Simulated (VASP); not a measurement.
# As (Pm-3m) in VASP: notebook

As is run at these levels: PBE; tasks: single point, relaxation of cell and atoms.

Program: VASP 6.6.1. These are calculated values, not measurements. Logs are shortened: lines on timing, memory, paths and dates and some standing lists are left out, and cuts for length are marked.

### Step 1. The cell of the first run

The structure is cubic, space group Pm-3m (No. 221). Conventional cell: a = 2.729 Å, b = 2.729 Å, c = 2.729 Å, α = 90.00°, β = 90.00°, γ = 90.00°. As (site symmetry m-3m) has 6 As at 2.73 Å within 3.6 Å.

### Step 2. Single point, PBE

Contents of INCAR:

```
PREC = Accurate
ENCUT = 520
EDIFF = 1E-7
ISMEAR = -1
SIGMA = 0.03
LREAL = False
LASPH = True
NELM = 60
ALGO = Normal
ISIF = 2
LWAVE = False
LCHARG = False
GGA = PE
NBANDS = 8
```

Contents of KPOINTS:

```
regular mesh
0
Gamma
  13 13 13
```

Contents of POSCAR:

```
As
1.0
    2.7293015630      0.0000000000      0.0000000000
    0.0000000000      2.7293015630      0.0000000000
    0.0000000000      0.0000000000      2.7293015630
As
1
Direct
    0.0000000000      0.0000000000      0.0000000000
```

Potentials or basis: VASP PAW PBE potentials, release 64 (As).

The run is started by

```sh
> cat potpaw_PBE.64/As/POTCAR > POTCAR
> mpirun -np 1 vasp_std > vasp.out
```

OUTCAR:

```text
PREC = Accurate
   ENCUT = 520
   EDIFF = 1E-7
   ISMEAR = -1
   LREAL = False
   LASPH = True
   NELM = 60
   ISIF = 2
   GGA = PE

 ion  position               nearest neighbor table
   1  0.000  0.000  0.000-

  LATTYP: Found a simple cubic cell.
 ALAT       =     2.7293015630

  Lattice vectors:

 A1 = (   2.7293015630,   0.0000000000,   0.0000000000)
 A2 = (   0.0000000000,   2.7293015630,   0.0000000000)
 A3 = (   0.0000000000,   0.0000000000,   2.7293015630)

Analysis of symmetry for initial positions (statically):
=====================================================================
 Subroutine PRICEL returns:
 Original cell was already a primitive cell.

 Routine SETGRP: Setting up the symmetry group for a
 simple cubic supercell.

 Subroutine GETGRP returns: Found 48 space group operations
 (whereof 48 operations were pure point group operations)
 out of a pool of 48 trial point group operations.

The static configuration has the point symmetry O_h .

Analysis of symmetry for dynamics (positions and initial velocities):
=====================================================================
 Subroutine PRICEL returns:
 Original cell was already a primitive cell.

 Routine SETGRP: Setting up the symmetry group for a
 simple cubic supercell.

 Subroutine GETGRP returns: Found 48 space group operations
 (whereof 48 operations were pure point group operations)
 out of a pool of 48 trial point group operations.

The dynamic configuration has the point symmetry O_h .

 Subroutine INISYM returns: Found 48 space group operations
 (whereof 48 operations are pure point group operations),
 and found     1 'primitive' translations

----------------------------------------------------------------------------------------

                                     Primitive cell

  volume of cell :      20.3308

  direct lattice vectors                    reciprocal lattice vectors
     2.729301563  0.000000000  0.000000000     0.366394104  0.000000000  0.000000000
     0.000000000  2.729301563  0.000000000     0.000000000  0.366394104  0.000000000
     0.000000000  0.000000000  2.729301563     0.000000000  0.000000000  0.366394104

  length of vectors
     2.729301563  2.729301563  2.729301563     0.366394104  0.366394104  0.366394104

  position of ions in fractional coordinates (direct lattice)
     0.000000000  0.000000000  0.000000000

  ion indices of the primitive-cell ions
   primitive index   ion index
                 1           1

----------------------------------------------------------------------------------------

 KPOINTS: regular mesh

Automatic generation of k-mesh.
 Grid dimensions read from file:
 generate k-points for:   13   13   13

 Generating k-lattice:

  Cartesian coordinates                     Fractional coordinates (reciprocal lattice)
     0.028184162  0.000000000  0.000000000     0.076923077  0.000000000  0.000000000
     0.000000000  0.028184162  0.000000000     0.000000000  0.076923077  0.000000000
     0.000000000  0.000000000  0.028184162     0.000000000  0.000000000  0.076923077

  Length of vectors
     0.028184162  0.028184162  0.028184162

  Shift w.r.t. Gamma in fractional coordinates (k-lattice)
     0.000000000  0.000000000  0.000000000

 Subroutine IBZKPT returns following result:
 ===========================================

 Found     84 irreducible k-points:

 Following reciprocal coordinates:
            Coordinates               Weight
  0.000000  0.000000  0.000000      1.000000
  0.076923  0.000000  0.000000      6.000000
  0.153846  0.000000  0.000000      6.000000
  0.230769  0.000000  0.000000      6.000000
  0.307692  0.000000  0.000000      6.000000
  0.384615  0.000000  0.000000      6.000000
[... 16 lines left out ...]
  0.307692  0.307692  0.000000     12.000000
  0.384615  0.307692  0.000000     24.000000
 [... further k-points ...]
   k-points           NKPTS =     84   k-points in BZ     NKDIM =     84   number of bands    NBANDS=      8
   number of dos      NEDOS =    301   number of ions     NIONS =      1
   total plane-waves  NPLWV =   8000
   dimension x,y,z NGX =    20 NGY =   20 NGZ =   20
   dimension x,y,z NGXF=    40 NGYF=   40 NGZF=   40
   ions per type =               1
   NGX,Y,Z   is equivalent  to a cutoff of  12.18, 12.18, 12.18 a.u.
   NGXF,Y,Z  is equivalent  to a cutoff of  24.36, 24.36, 24.36 a.u.
 SYSTEM =  unknown system
   PREC   = accura    normal or accurate (medium, high low for compatibility)
   ISTART =      0    job   : 0-new  1-cont  2-samecut
   ICHARG =      2    charge: 1-file 2-atom 10-const
   ISPIN  =      1    spin polarized calculation?
   LNONCOLLINEAR =      F non collinear calculations
   LSORBIT =      F    spin-orbit coupling
   LASPH  =      T    aspherical Exc in radial PAW
   ENCUT  =  520.0 eV  38.22 Ry    6.18 a.u.   5.07  5.07  5.07*2*pi/ulx,y,z
   NELM   =     60;   NELMIN=  2; NELMDL= -5     # of ELM steps
   EDIFF  = 0.1E-06   stopping-criterion for ELM
   LREAL  =      F    real-space projection
   EDIFFG = 0.1E-05   stopping-criterion for IOM
   NSW    =      0    number of steps for IOM
   IBRION =     -1    ionic relax: 0-MD 1-quasi-New 2-CG
   NFREE  =      0    steps in history (QN), initial steepest desc. (CG)
   ISIF   =      2    stress and relaxation
   ISYM   =      2    0-nonsym 1-usesym 2-fastsym
   POTIM  = 0.5000    time-step for ionic-motion
   TEBEG  =    0.0;   TEEND  =   0.0 temperature during run
   PSTRESS=    0.0 pullay stress
   NELECT =       5.0000    total number of electrons
   NUPDOWN=      -1.0000    fix difference up-down
   EMIN   =  10.00;   EMAX   =-10.00  energy-range for DOS
   EFERMI =   0.00;   METHOD = LEGACY
   ISMEAR =    -1;   SIGMA  =   0.03  broadening in eV -4-tet -1-fermi 0-gaus
   EFERMI_NEDOS =   21; number of points for ismear=-14 and -15
   IALGO  =     38    algorithm
   IMIX   =      4    mixing-type and parameters
     AMIX     =   0.40;   BMIX     =  1.00
     AMIX_MAG =   1.60;   BMIX_MAG =  1.00
  volume/ion in A,a.u.               =      20.33       137.20
  Fermi-wavevector in a.u.,A,eV,Ry     =   1.025683  1.938260 14.313687  1.052026
  Thomas-Fermi vector in A             =   2.159537
   LORBIT       =      0    0 simple, 1 ext, 2 COOP (PROOUT), +10 PAW based schemes
   GGA     = PE    functional components
   LHFCALC =     F    Hartree Fock is set to
   AEXX    =    0.0000 exact exchange contribution
   IVDW    =     0    specifies the selected vdW correction
   LEPSILON=     F    determine dielectric tensor
   LRPA    =     F    only Hartree local field effects (RPA)
 non-spin polarized calculation
  energy-cutoff  :      520.00
  volume of cell :       20.33
 maximum number of plane-waves:       555
   NGX = 11   NGY = 11   NGZ = 11

 number of electron       5.0000001 magnetization

 Free energy of the ion-electron system (eV)
  ---------------------------------------------------
  ext. energy  EPLUGINS =         0.00000000
  ---------------------------------------------------
  free energy    TOTEN  =        -4.57419579 eV

  energy without entropy =       -4.57333070  energy(sigma->0) =       -4.57376324

 E-fermi :   5.7143     XC(G=0): -10.3122

 val. band max:        5.6750119615   @ k =   0.3077   0.2308   0.1538
 cond. band min:       5.7957381060   @ k =   0.3077   0.2308   0.2308
 fundamental gap:      0.1207261445
 Fermi energy:         5.7143467789

 k-point     1 :       0.0000    0.0000    0.0000
  band No.  band energies     occupation
      1      -9.1143      2.00000
      2       9.6605      0.00000
      3       9.6605      0.00000
      4       9.6605      0.00000
      5      14.0867      0.00000
      6      14.0867      0.00000
      7      15.9204      0.00000
      8      30.1676      0.00000

 k-point     2 :       0.0769    0.0000    0.0000
  band No.  band energies     occupation
      1      -9.0082      2.00000
      2       8.3427      0.00000
      3       9.7533      0.00000
      4       9.7533      0.00000
      5      14.1822      0.00000
      6      14.9688      0.00000
      7      16.6414      0.00000
      8      28.5372      0.00000

 k-point     3 :       0.1538    0.0000    0.0000
  band No.  band energies     occupation
      1      -8.6936      2.00000
      2       6.0700      0.00001
      3      10.0239      0.00000
      4      10.0239      0.00000
      5      14.4649      0.00000
      6      15.6455      0.00000
      7      19.0585      0.00000
      8      26.2905      0.00000

 k-point     4 :       0.2308    0.0000    0.0000
  band No.  band energies     occupation
      1      -8.1832      2.00000
      2       3.8091      2.00000
      3      10.4458      0.00000
      4      10.4458      0.00000
      5      14.9201      0.00000
      6      16.2483      0.00000
      7      21.8292      0.00000
      8      24.2155      0.00000

 k-point     5 :       0.3077    0.0000    0.0000
  band No.  band energies     occupation
      1      -7.5108      2.00000
      2       1.7716      2.00000
      3      10.9634      0.00000
      4      10.9634      0.00000
      5      15.5115      0.00000
      6      17.0162      0.00000
      7      22.4403      0.00000
      8      22.4403      0.00000
[... 177 lines left out ...]
 k-point    22 :       0.4615    0.2308    0.0000
  band No.  band energies     occupation
      1      -5.2465      2.00000
      2      -0.0782      2.00000
      3       6.3695      0.00000
      4      12.5628      0.00000
      5      12.8509      0.00000
      6      18.9372      0.00000
      7      21.1648      0.00000
      8      21.9391      0.00000

 k-point    23 :       0.3077    0.3077    0.0000
  band No.  band energies     occupation
      1      -5.9021      2.00000
      2       3.0034      2.00000
      3       3.5157      2.00000
      4      12.2381      0.00000
      5      13.2775      0.00000
      6      18.1212      0.00000
      7      23.5234      0.00000
      8      24.1515      0.00000

 k-point    24 :       0.3846    0.3077    0.0000
  band No.  band energies     occupation
      1      -5.1488      2.00000
      2       1.5629      2.00000
      3       3.9168      2.00000
      4      11.7885      0.00000
      5      12.7306      0.00000
      6      18.9422      0.00000
      7      22.4775      0.00000
      8      23.7614      0.00000

 [... further k-points ...]

------------------------ aborting loop because EDIFF is reached ----------------------------------------

  FORCE on cell =-STRESS in cart. coord.  units (eV):
  Direction    XX          YY          ZZ          XY          YZ          ZX
  --------------------------------------------------------------------------------------
  -------------------------------------------------------------------------------------
  Total        0.0232407      0.0232407      0.0232407     -0.0000000     -0.0000000     -0.0000000
  in kB        1.8314898      1.8314898      1.8314898     -0.0000000     -0.0000000     -0.0000000
  external PRESSURE =       1.8314898 kB  Pullay stress =       0.0000000 kB

 VOLUME and BASIS-vectors are now :
 -----------------------------------------------------------------------------
  energy-cutoff  :      520.00
  volume of cell :       20.33
      direct lattice vectors                 reciprocal lattice vectors
     2.729301563  0.000000000  0.000000000     0.366394104  0.000000000  0.000000000
     0.000000000  2.729301563  0.000000000     0.000000000  0.366394104  0.000000000
     0.000000000  0.000000000  2.729301563     0.000000000  0.000000000  0.366394104

 POSITION                                       TOTAL-FORCE (eV/Angst)
 -----------------------------------------------------------------------------------
      0.00000      0.00000      0.00000         0.000000      0.000000      0.000000
 -----------------------------------------------------------------------------------
    total drift:                               -0.000000     -0.000000      0.000000

  FREE ENERGIE OF THE ION-ELECTRON SYSTEM (eV)
  ---------------------------------------------------
  free  energy   TOTEN  =        -4.5741957868 eV

  energy  without entropy=       -4.5733307005  energy(sigma->0) =       -4.57376324
```

Wall time 6 s (1 thread of Intel Xeon Platinum 8488C (Sapphire Rapids), shared host); peak memory 0.12 GiB.

Results:

* Free energy: -4.5742 eV
* Pressure: 0.2 GPa

### Step 3. Relaxation of cell and atoms, PBE

This run uses another cell than the first one, of 15.44 Å³/atom, 0.760 times its volume.

Contents of INCAR:

```
SYSTEM = As
PREC     = Accurate       ! precision mode
ENCUT    = 600            ! plane-wave cutoff, eV
EDIFF    = 1E-6           ! SCF threshold, eV
ISMEAR   = -1             ! smearing method
SIGMA    = 0.03           ! smearing width, eV
LREAL    = .FALSE.        ! projectors in reciprocal space
LASPH    = .TRUE.         ! aspherical terms in the spheres
NELM     = 100            ! most SCF steps
ALGO     = Normal         ! electronic algorithm
ISIF     = 3              ! what is computed and relaxed
LWAVE    = .FALSE.        ! write WAVECAR
LCHARG   = .FALSE.        ! write CHGCAR
GGA      = PE             ! functional
IBRION   = 2              ! ionic algorithm
NSW      = 100            ! ionic steps
EDIFFG   = -0.005         ! ionic threshold
```

Contents of KPOINTS:

```
regular mesh
0
G
  13 13 13
  0 0 0
```

Contents of POSCAR:

```
As
1.0
    2.4903521860      0.0000000000      0.0000000000
    0.0000000000      2.4903521860      0.0000000000
    0.0000000000      0.0000000000      2.4903521860
As
1
Direct
    0.0000000000      0.0000000000      0.0000000000
```

Potentials or basis: VASP PAW PBE potentials, release 64 (As).

The run is started by

```sh
> cat potpaw_PBE.64/As/POTCAR > POTCAR
> mpirun -np 1 vasp_std > vasp.out
```

Run time: 30 s. Hardware: 1 thread of Intel Xeon Platinum 8488C (Sapphire Rapids), shared host; peak memory 0.13 GiB.

It converged, with:

| Item | Value |
| --- | --- |
| Free energy | -4.5741 eV |
| Relaxed volume | 20.38 Å³/atom |
| Relaxed cell | a = 2.731 Å, b = 2.731 Å, c = 2.731 Å, α = 90.00°, β = 90.00°, γ = 90.00° |
| Space group after relaxing (to 0.05 Å) | Pm-3m (No. 221) |
| Energy gained by relaxing | 495.9 meV/atom |
| Ionic steps | 20 |
| Pressure after relaxing | 0.0 GPa |

The path:
```tsv
step	energy change (eV)	largest force (eV/Å)	pressure (GPa)	volume (Å³)
1	0.0000	0.0000	40.31	15.44
2	-0.2564	0.0000	-11.30	25.86
3	-0.4956	0.0000	-0.58	20.52
4	-0.4959	0.0000	-0.14	20.41
5	-0.4958	0.0000	0.30	20.30
6	-0.4958	0.0000	0.30	20.30
7	-0.4958	0.0000	0.29	20.31
8	-0.4958	0.0000	0.28	20.31
9	-0.4958	0.0000	0.28	20.31
10	-0.4958	0.0000	0.28	20.31
11	-0.4958	0.0000	0.28	20.31
12	-0.4958	0.0000	0.28	20.31
13	-0.4958	0.0000	0.28	20.31
14	-0.4958	0.0000	0.28	20.31
15	-0.4958	0.0000	0.27	20.31
16	-0.4958	0.0000	0.26	20.32
17	-0.4958	0.0000	0.19	20.33
18	-0.4959	0.0000	0.09	20.35
19	-0.4959	0.0000	-0.11	20.40
20	-0.4959	0.0000	0.00	20.38
```

Final structure:
```xyz
1
Lattice="2.7313 0.0000 0.0000 0.0000 2.7313 0.0000 0.0000 0.0000 2.7313" Properties=species:S:1:pos:R:3 pbc="T T T"
As    0.0000    0.0000    0.0000
```

Levels at points of the mesh, in eV from the Fermi level:
| k point | band 1 | band 2 | band 3 | band 4 | band 5 |
| --- | --- | --- | --- | --- | --- |
| (0.00, 0.00, 0.00) | -14.81 | 3.94 | 3.94 | 3.94 | 8.37 |

Caveat: the volume moved by over 15 % at a fixed basis, so the end points are rough.
